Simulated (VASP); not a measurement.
# BiBH2 in VASP: single point with PBE+D3(BJ)

Aim: the single point of BiBH2 with PBE+D3(BJ).

Program: VASP 6.6.1. These are calculated values, not measurements. Logs are shortened: lines on timing, memory, paths and dates and some standing lists are left out, and cuts for length are marked.

### Step 1. The cell of the first run

The cell holds a slab with vacuum, 4 atoms: a = 4.054 Å, b = 4.054 Å, c = 32.000 Å, α = 90.00°, β = 90.00°, γ = 120.00°.

### Step 2. Single point, PBE+D3(BJ) (biaxial strain +0.040, then relaxed in part)

INCAR

```
SYSTEM = BiBH2
PREC = Accurate
ENCUT = 420
EDIFF = 1E-6
ISMEAR = 0
SIGMA = 0.02
LREAL = .False.
LASPH = .True.
NELM = 120
ALGO = Normal
ISIF = 2
LWAVE = .False.
LCHARG = .False.
LDIPOL = .True.
IDIPOL = 3
DIPOL = 0.5 0.5 0.495
GGA = PE
IVDW = 12
NBANDS = 18
GGA_COMPAT = .False.
NELMDL = -8
```

KPOINTS

```
Automatic mesh
0
Gamma
  9 9 1
  0 0 0
```

POSCAR

```
BiBH2
1.0
    4.0536643553      0.0000000000      0.0000000000
   -2.0268321777      3.5105763101      0.0000000000
    0.0000000000      0.0000000000     32.0000000000
B Bi H
1 1 2
Direct
    0.3333333333      0.6666666667      0.5092413886
    0.6666666667      0.3333333333      0.4899772397
    0.3333333333      0.6666666667      0.5469365442
    0.6666666667      0.3333333333      0.4338448277
```

Potentials or basis: VASP PAW PBE potentials, release 64 (B, Bi_d, H).

Launch:

```console
> cat potpaw_PBE.64/B/POTCAR potpaw_PBE.64/Bi_d/POTCAR potpaw_PBE.64/H/POTCAR > POTCAR
> mpirun -np 1 vasp_std > vasp.out
```

OUTCAR:

```text
SYSTEM = BiBH2
   PREC = Accurate
   ENCUT = 420
   EDIFF = 1E-6
   ISMEAR = 0
   LREAL = .False.
   LASPH = .True.
   NELM = 120
   ISIF = 2
   GGA = PE
   IVDW = 12
   NELMDL = -8
 IVDW          = 12

 ion  position               nearest neighbor table
   1  0.333  0.667  0.509-   3 1.21   2 2.42   2 2.42   2 2.42
   2  0.667  0.333  0.490-   4 1.80   1 2.42   1 2.42   1 2.42
   3  0.333  0.667  0.547-   1 1.21
   4  0.667  0.333  0.434-   2 1.80

  LATTYP: Found a hexagonal cell.
 ALAT       =     4.0536643553
 C/A-ratio  =     7.8940921584

  Lattice vectors:

 A1 = (   4.0536643553,   0.0000000000,   0.0000000000)
 A2 = (  -2.0268321777,   3.5105763101,   0.0000000000)
 A3 = (   0.0000000000,   0.0000000000,  32.0000000000)

Analysis of symmetry for initial positions (statically):
=====================================================================
 Subroutine PRICEL returns:
 Original cell was already a primitive cell.

 Routine SETGRP: Setting up the symmetry group for a
 hexagonal supercell.

 Subroutine GETGRP returns: Found  6 space group operations
 (whereof  6 operations were pure point group operations)
 out of a pool of 24 trial point group operations.

The static configuration has the point symmetry C_3v.

Analysis of symmetry for dynamics (positions and initial velocities):
=====================================================================
 Subroutine PRICEL returns:
 Original cell was already a primitive cell.

 Routine SETGRP: Setting up the symmetry group for a
 hexagonal supercell.

 Subroutine GETGRP returns: Found  6 space group operations
 (whereof  6 operations were pure point group operations)
 out of a pool of 24 trial point group operations.

The dynamic configuration has the point symmetry C_3v.

 Subroutine INISYM returns: Found  6 space group operations
 (whereof  6 operations are pure point group operations),
 and found     1 'primitive' translations

----------------------------------------------------------------------------------------

                                     Primitive cell

  volume of cell :     455.3823

  direct lattice vectors                    reciprocal lattice vectors
     4.053664355  0.000000000  0.000000000     0.246690380  0.142426757  0.000000000
    -2.026832178  3.510576310  0.000000000     0.000000000  0.284853515  0.000000000
     0.000000000  0.000000000 32.000000000     0.000000000  0.000000000  0.031250000

  length of vectors
     4.053664355  4.053664355 32.000000000     0.284853515  0.284853515  0.031250000

  position of ions in fractional coordinates (direct lattice)
     0.333333333  0.666666667  0.509241389
     0.666666667  0.333333333  0.489977240
     0.333333333  0.666666667  0.546936544
     0.666666667  0.333333333  0.433844828

  ion indices of the primitive-cell ions
   primitive index   ion index
                 1           1
                 2           2
                 3           3
                 4           4

----------------------------------------------------------------------------------------

 KPOINTS: Automatic mesh

Automatic generation of k-mesh.
 Grid dimensions read from file:
 generate k-points for:    9    9    1

 Generating k-lattice:

  Cartesian coordinates                     Fractional coordinates (reciprocal lattice)
     0.027410042  0.015825195  0.000000000     0.111111111  0.000000000  0.000000000
     0.000000000  0.031650391  0.000000000     0.000000000  0.111111111  0.000000000
     0.000000000  0.000000000  0.031250000     0.000000000  0.000000000  1.000000000

  Length of vectors
     0.031650391  0.031650391  0.031250000

  Shift w.r.t. Gamma in fractional coordinates (k-lattice)
     0.000000000  0.000000000  0.000000000

 Subroutine IBZKPT returns following result:
 ===========================================

 Found     12 irreducible k-points:

 Following reciprocal coordinates:
            Coordinates               Weight
  0.000000  0.000000  0.000000      1.000000
  0.111111  0.000000  0.000000      6.000000
  0.222222  0.000000  0.000000      6.000000
  0.333333  0.000000  0.000000      6.000000
  0.444444  0.000000  0.000000      6.000000
  0.111111  0.111111  0.000000      6.000000
  0.222222  0.111111  0.000000     12.000000
  0.333333  0.111111  0.000000     12.000000
  0.444444  0.111111  0.000000      6.000000
  0.222222  0.222222  0.000000      6.000000
  0.333333  0.222222  0.000000     12.000000
  0.333333  0.333333  0.000000      2.000000
   k-points           NKPTS =     12   k-points in BZ     NKDIM =     12   number of bands    NBANDS=     18
   number of dos      NEDOS =    301   number of ions     NIONS =      4
   total plane-waves  NPLWV = 169344
   dimension x,y,z NGX =    28 NGY =   28 NGZ =  216
   dimension x,y,z NGXF=    56 NGYF=   56 NGZF=  432
   ions per type =               1   1   2
   NGX,Y,Z   is equivalent  to a cutoff of  11.48, 11.48, 11.22 a.u.
   NGXF,Y,Z  is equivalent  to a cutoff of  22.97, 22.97, 22.44 a.u.
 SYSTEM =  BiBH2
   PREC   = accura    normal or accurate (medium, high low for compatibility)
   ISTART =      0    job   : 0-new  1-cont  2-samecut
   ICHARG =      2    charge: 1-file 2-atom 10-const
   ISPIN  =      1    spin polarized calculation?
   LNONCOLLINEAR =      F non collinear calculations
   LSORBIT =      F    spin-orbit coupling
   LASPH  =      T    aspherical Exc in radial PAW
   ENCUT  =  420.0 eV  30.87 Ry    5.56 a.u.   6.77  6.77 53.47*2*pi/ulx,y,z
   NELM   =    120;   NELMIN=  2; NELMDL= -8     # of ELM steps
   EDIFF  = 0.1E-05   stopping-criterion for ELM
   LREAL  =      F    real-space projection
   EDIFFG = 0.1E-04   stopping-criterion for IOM
   NSW    =      0    number of steps for IOM
   IBRION =     -1    ionic relax: 0-MD 1-quasi-New 2-CG
   NFREE  =      0    steps in history (QN), initial steepest desc. (CG)
   ISIF   =      2    stress and relaxation
   ISYM   =      2    0-nonsym 1-usesym 2-fastsym
   POTIM  = 0.5000    time-step for ionic-motion
   TEBEG  =    0.0;   TEEND  =   0.0 temperature during run
   PSTRESS=    0.0 pullay stress
   NELECT =      20.0000    total number of electrons
   NUPDOWN=      -1.0000    fix difference up-down
   EMIN   =  10.00;   EMAX   =-10.00  energy-range for DOS
   EFERMI =   0.00;   METHOD = LEGACY
   ISMEAR =     0;   SIGMA  =   0.02  broadening in eV -4-tet -1-fermi 0-gaus
   EFERMI_NEDOS =   21; number of points for ismear=-14 and -15
   IALGO  =     38    algorithm
   IMIX   =      4    mixing-type and parameters
     AMIX     =   0.40;   BMIX     =  1.00
     AMIX_MAG =   1.60;   BMIX_MAG =  1.00
  volume/ion in A,a.u.               =     113.85       768.27
  Fermi-wavevector in a.u.,A,eV,Ry     =   0.577599  1.091503  4.539177  0.333620
  Thomas-Fermi vector in A             =   1.620567
   LORBIT       =      0    0 simple, 1 ext, 2 COOP (PROOUT), +10 PAW based schemes
   GGA     = PE    functional components
   LHFCALC =     F    Hartree Fock is set to
   AEXX    =    0.0000 exact exchange contribution
   IVDW    =    12    specifies the selected vdW correction
   LEPSILON=     F    determine dielectric tensor
   LRPA    =     F    only Hartree local field effects (RPA)
 non-spin polarized calculation
 Gauss-broadening in eV      SIGMA  =   0.02
  energy-cutoff  :      420.00
  volume of cell :      455.38
 maximum number of plane-waves:      8928
 NGX is ok and might be reduce to    28
   NGX = 13   NGY = 13   NGZ =107

 dipolmoment           0.000000      0.000000      0.000497 electrons x Angstroem

 number of electron      19.9999997 magnetization

 dipolmoment           0.000000      0.000000     -0.015064 electrons x Angstroem

 Free energy of the ion-electron system (eV)
  ---------------------------------------------------
  ext. energy  EPLUGINS =         0.00000000
  ---------------------------------------------------
  free energy    TOTEN  =       -15.70999486 eV

  energy without entropy =      -15.70999486  energy(sigma->0) =      -15.70999486

 E-fermi :  -3.7224     XC(G=0):  -1.5462

 val. band max:       -3.8508303378   @ k =   0.0000   0.0000   0.0000
 cond. band min:      -2.9839087100   @ k =   0.0000   0.0000   0.0000
 fundamental gap:      0.8669216278
 Fermi energy:        -3.7223866708

 k-point     1 :       0.0000    0.0000    0.0000
  band No.  band energies     occupation
      1     -26.0559      2.00000
      2     -25.9692      2.00000
      3     -25.9692      2.00000
      4     -25.9322      2.00000
      5     -25.9322      2.00000
      6     -15.7610      2.00000
[... 10 lines left out ...]
     17       1.2802      0.00000
     18       1.5794      0.00000

 k-point     2 :       0.1111    0.0000    0.0000
  band No.  band energies     occupation
      1     -26.0532      2.00000
      2     -25.9701      2.00000
      3     -25.9663      2.00000
      4     -25.9332      2.00000
      5     -25.9305      2.00000
      6     -15.6504      2.00000
[... 10 lines left out ...]
     17       1.4230      0.00000
     18       1.7070      0.00000

 k-point     3 :       0.2222    0.0000    0.0000
  band No.  band energies     occupation
      1     -26.0469      2.00000
      2     -25.9723      2.00000
      3     -25.9609      2.00000
      4     -25.9356      2.00000
      5     -25.9246      2.00000
      6     -15.3348      2.00000
[... 10 lines left out ...]
     17       1.8923      0.00000
     18       2.0102      0.00000

 k-point     4 :       0.3333    0.0000    0.0000
  band No.  band energies     occupation
      1     -26.0406      2.00000
      2     -25.9746      2.00000
      3     -25.9575      2.00000
      4     -25.9377      2.00000
      5     -25.9149      2.00000
      6     -14.8830      2.00000
[... 123 lines left out ...]
      4     -25.9348      2.00000
      5     -25.9153      2.00000
      6     -14.6494      2.00000
[... 10 lines left out ...]
     17       2.8646      0.00000
     18       3.1398      0.00000

 k-point    11 :       0.3333    0.2222    0.0000
  band No.  band energies     occupation
      1     -26.0315      2.00000
      2     -25.9732      2.00000
      3     -25.9603      2.00000
      4     -25.9323      2.00000
      5     -25.9139      2.00000
      6     -14.3192      2.00000
[... 10 lines left out ...]
     17       3.8161      0.00000
     18       3.9321      0.00000

 k-point    12 :       0.3333    0.3333    0.0000
  band No.  band energies     occupation
      1     -26.0292      2.00000
      2     -25.9717      2.00000
      3     -25.9622      2.00000
      4     -25.9275      2.00000
      5     -25.9181      2.00000
      6     -14.1945      2.00000
[... 10 lines left out ...]
     17       4.0640      0.00000
     18       4.3057      0.00000

------------------------ aborting loop because EDIFF is reached ----------------------------------------

 vacuum level on the upper side and lower side of the slab       (xc-potential included)        -0.100         0.087

 Edisp (eV)   -0.34013

 E8    (eV) :    -0.1491

  FORCE on cell =-STRESS in cart. coord.  units (eV):
  Direction    XX          YY          ZZ          XY          YZ          ZX
  --------------------------------------------------------------------------------------
  -------------------------------------------------------------------------------------
  Total      -2.08703    -2.08703    -0.06726     0.00000     0.00000     0.00000
  in kB      -7.34282    -7.34282    -0.23665     0.00000     0.00000     0.00000
  external pressure =       -4.97 kB  Pullay stress =        0.00 kB

 VOLUME and BASIS-vectors are now :
 -----------------------------------------------------------------------------
  energy-cutoff  :      420.00
  volume of cell :      455.38
      direct lattice vectors                 reciprocal lattice vectors
     4.053664355  0.000000000  0.000000000     0.246690380  0.142426757  0.000000000
    -2.026832178  3.510576310  0.000000000     0.000000000  0.284853515  0.000000000
     0.000000000  0.000000000 32.000000000     0.000000000  0.000000000  0.031250000

 POSITION                                       TOTAL-FORCE (eV/Angst)
 -----------------------------------------------------------------------------------
     -0.00000      2.34038     16.29572         0.000000      0.000000     -0.020190
      2.02683      1.17019     15.67927        -0.000000     -0.000000      0.000620
     -0.00000      2.34038     17.50197        -0.000000      0.000000      0.021371
      2.02683      1.17019     13.88303        -0.000000      0.000000     -0.001800
 -----------------------------------------------------------------------------------
    total drift:                               -0.000000      0.000000     -0.000562

  FREE ENERGIE OF THE ION-ELECTRON SYSTEM (eV)
  ---------------------------------------------------
  free  energy   TOTEN  =       -16.0501261833 eV

  energy  without entropy=      -16.0501261833  energy(sigma->0) =      -16.05012618

 vacuum level on the upper side and lower side of the slab         0.975         1.167
```

Run time: 2.4 min. Hardware: 1 thread of Intel Xeon 8481C, shared host; peak memory 0.45 GiB.

Results:

| Item | Value |
| --- | --- |
| Free energy | -16.0501 eV |
| Largest force | 0.021 eV/Å |
| Band gap on the k mesh | 0.87 eV |
| Dispersion energy per atom | -0.085 eV |

Forces on the atoms (eV/Å):
```
B    0.000  0.000 -0.020
Bi   0.000  0.000  0.001
H    0.000  0.000  0.021
H    0.000  0.000 -0.002
```

Caveat: the cell differs from its parent crystal (biaxial strain +0.040, then relaxed in part); spin-orbit coupling is left out, which moves the levels of the heavy elements.
